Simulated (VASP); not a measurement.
# MgO (Fm-3m) in VASP: a series of runs, part 2 of 2

VASP 6.6.1.

**3. Relaxation of cell and atoms, r2SCAN, target pressure 4.3 GPa, at which the enthalpy is minimised**

This run uses another cell than the first one, of 9.06 Å³/atom.

File POSCAR:

```
MgO
1.0
    0.0000000000      2.0843698767      2.0843698767
    2.0843698767      0.0000000000      2.0843698767
    2.0843698767      2.0843698767      0.0000000000
Mg O
1 1
Direct
    0.0000000000      0.0000000000      0.0000000000
    0.5000000000      0.5000000000      0.5000000000
```

File INCAR.step1:

```
SYSTEM = MgO
PREC = Accurate
ENCUT = 660
ISMEAR = 0
SIGMA = 0.01
LREAL = .FALSE.
LASPH = .TRUE.
NELM = 120
GGA = PE
ALGO = Normal
EDIFF = 1E-5
LWAVE = .TRUE.
LCHARG = .FALSE.
GGA_COMPAT = .FALSE.
IBRION = 2
ISIF = 3
EDIFFG = -0.005
NELMIN = 4
NSW = 100
```

File INCAR.step2:

```
SYSTEM = MgO
PREC = Accurate
ENCUT = 660
EDIFF = 1E-7
ISMEAR = 0
SIGMA = 0.01
LREAL = .FALSE.
LASPH = .TRUE.
NELM = 120
ALGO = Normal
ISIF = 3
LWAVE = .FALSE.
LCHARG = .FALSE.
METAGGA = R2SCAN
LMIXTAU = .TRUE.
IBRION = 2
NSW = 80
EDIFFG = -0.002
PSTRESS = 43.0
ISTART = 1
GGA_COMPAT = .FALSE.
NELMIN = 4
```

File KPOINTS:

```
regular mesh
0
G
  10 10 10
  0 0 0
```

Potentials or basis: VASP PAW PBE potentials, release 64 (Mg, O).

Command:

```sh
$ cat potpaw_PBE.64/Mg/POTCAR potpaw_PBE.64/O/POTCAR > POTCAR
$ cp INCAR.step1 INCAR
$ mpirun -np 1 vasp_std > vasp.out
$ cp INCAR.step2 INCAR
$ mpirun -np 1 vasp_std > vasp.out
```

OUTCAR:

```text
SYSTEM = MgO
   PREC = Accurate
   ENCUT = 660
   EDIFF = 1E-7
   ISMEAR = 0
   LREAL = .FALSE.
   LASPH = .TRUE.
   NELM = 120
   ISIF = 3
   METAGGA = R2SCAN
   IBRION = 2
   NSW = 80
   EDIFFG = -0.002
   PSTRESS = 43.0
   ISTART = 1
   NELMIN = 4

 ion  position               nearest neighbor table
   1  0.000  0.000  0.000-   2 2.08   2 2.08   2 2.08   2 2.08   2 2.08   2 2.08
   2  0.500  0.500  0.500-   1 2.08   1 2.08   1 2.08   1 2.08   1 2.08   1 2.08

  LATTYP: Found a face centered cubic cell.
 ALAT       =     4.1687397534

  Lattice vectors:

 A1 = (   0.0000000000,   2.0843698767,   2.0843698767)
 A2 = (   2.0843698767,   0.0000000000,   2.0843698767)
 A3 = (   2.0843698767,   2.0843698767,   0.0000000000)

Analysis of symmetry for initial positions (statically):
=====================================================================
 Subroutine PRICEL returns:
 Original cell was already a primitive cell.

 Routine SETGRP: Setting up the symmetry group for a
 face centered cubic supercell.

 Subroutine GETGRP returns: Found 48 space group operations
 (whereof 48 operations were pure point group operations)
 out of a pool of 48 trial point group operations.

[... 169 lines left out ...]
  Direction    XX          YY          ZZ          XY          YZ          ZX
  --------------------------------------------------------------------------------------
  -------------------------------------------------------------------------------------
  Total        0.3414505      0.3414505      0.3414505      0.0000000      0.0000000     -0.0000000
  in kB       30.2053558     30.2053558     30.2053558      0.0000000      0.0000000     -0.0000000
  external PRESSURE =     -12.7946442 kB  Pullay stress =      43.0000000 kB
[... 63 lines left out ...]
--------------------------------------- Ionic step        3  -------------------------------------------

 number of electron       7.9999999 magnetization

 Free energy of the ion-electron system (eV)
  ---------------------------------------------------
  ext. energy  EPLUGINS =         0.00000000
  ---------------------------------------------------
  free energy    TOTEN  =       -16.16120532 eV

  energy without entropy =      -16.16120532  energy(sigma->0) =      -16.16120532

 E-fermi :   3.2130     XC(G=0): -11.7882

 val. band max:        3.0558596949   @ k =   0.0000   0.0000   0.0000
 cond. band min:       9.0577734825   @ k =   0.0000   0.0000   0.0000
 fundamental gap:      6.0019137876
 Fermi energy:         3.2129586659

 k-point     1 :       0.0000    0.0000    0.0000
  band No.  band energies     occupation
      1     -15.3393      2.00000
      2       3.0559      2.00000
      3       3.0559      2.00000
      4       3.0559      2.00000
      5       9.0578      0.00000
      6      20.1187      0.00000
      7      20.1187      0.00000
      8      20.1187      0.00000
[... 243 lines left out ...]
 k-point    24 :       0.4000    0.3000    0.0000
  band No.  band energies     occupation
      1     -14.0481      2.00000
      2      -0.6481      2.00000
      3       1.6822      2.00000
      4       1.9054      2.00000
      5      13.9625      0.00000
      6      14.4086      0.00000
      7      18.2584      0.00000
      8      23.0515      0.00000

 [... further k-points ...]
[... 5 lines left out ...]
  --------------------------------------------------------------------------------------
  -------------------------------------------------------------------------------------
  Total        0.4827153      0.4827153      0.4827153      0.0000000      0.0000000     -0.0000000
  in kB       42.9948149     42.9948149     42.9948149      0.0000000      0.0000000     -0.0000000
  external PRESSURE =      -0.0051851 kB  Pullay stress =      43.0000000 kB
[... 21 lines left out ...]
  energy  without entropy=      -16.1612053150  energy(sigma->0) =      -16.16120532

  enthalpy is  TOTEN    =       -15.6784318080 eV   P V=        0.4827735070

 reached required accuracy - stopping structural energy minimisation
```

OUTCAR.step1:

```text
SYSTEM = MgO
   PREC = Accurate
   ENCUT = 660
   ISMEAR = 0
   LREAL = .FALSE.
   LASPH = .TRUE.
   NELM = 120
   GGA = PE
   EDIFF = 1E-5
   IBRION = 2
[... 554 lines left out ...]
  -------------------------------------------------------------------------------------
  Total       -0.0001915     -0.0001915     -0.0001915      0.0000000      0.0000000     -0.0000000
  in kB       -0.0160582     -0.0160582     -0.0160582      0.0000000      0.0000000     -0.0000000
  external PRESSURE =      -0.0160582 kB  Pullay stress =       0.0000000 kB
[... 17 lines left out ...]
  FREE ENERGIE OF THE ION-ELECTRON SYSTEM (eV)
  ---------------------------------------------------
  free  energy   TOTEN  =       -11.9145307146 eV

  energy  without entropy=      -11.9145307146  energy(sigma->0) =      -11.91453071

 reached required accuracy - stopping structural energy minimisation
```

Run time: 2.3 min. Hardware: 1 thread of Intel Xeon 8481C, shared host; peak memory 0.18 GiB.

Results:

```
Free energy                                                : -16.1612 eV
Relaxed volume                                             : 8.99 Å³/atom
Relaxed cell                                               : a = 2.941 Å, b = 2.941 Å, c = 2.941 Å, α = 60.00°, β = 60.00°, γ = 60.00°
Space group after relaxing (to 0.1 Å)                      : Fm-3m (No. 225)
Energy change on relaxing (the run minimises the enthalpy) : +1.4 meV/atom
Ionic steps                                                : 3
Pressure after relaxing                                    : 4.3 GPa
Band gap on the k mesh                                     : 6.00 eV
```

Step by step:
```
step  energy change (eV)  largest force (eV/Å)  pressure (GPa)  volume (Å³)
   1              0.0000                0.0000            3.02        18.11
   2              0.0047                0.0000            4.99        17.92
   3              0.0028                0.0000            4.30        17.99
```

Final structure:
```
CELL_PARAMETERS angstrom
0.00000 2.07963 2.07963
2.07963 0.00000 2.07963
2.07963 2.07963 0.00000
ATOMIC_POSITIONS crystal
Mg 0.00000 0.00000 0.00000
O 0.50000 0.50000 0.50000
```

Caveat: the cell is relaxed towards a set pressure, so the run minimises the enthalpy, not the energy; the PAW data sets were made with another functional, which shifts forces and pressure a little.
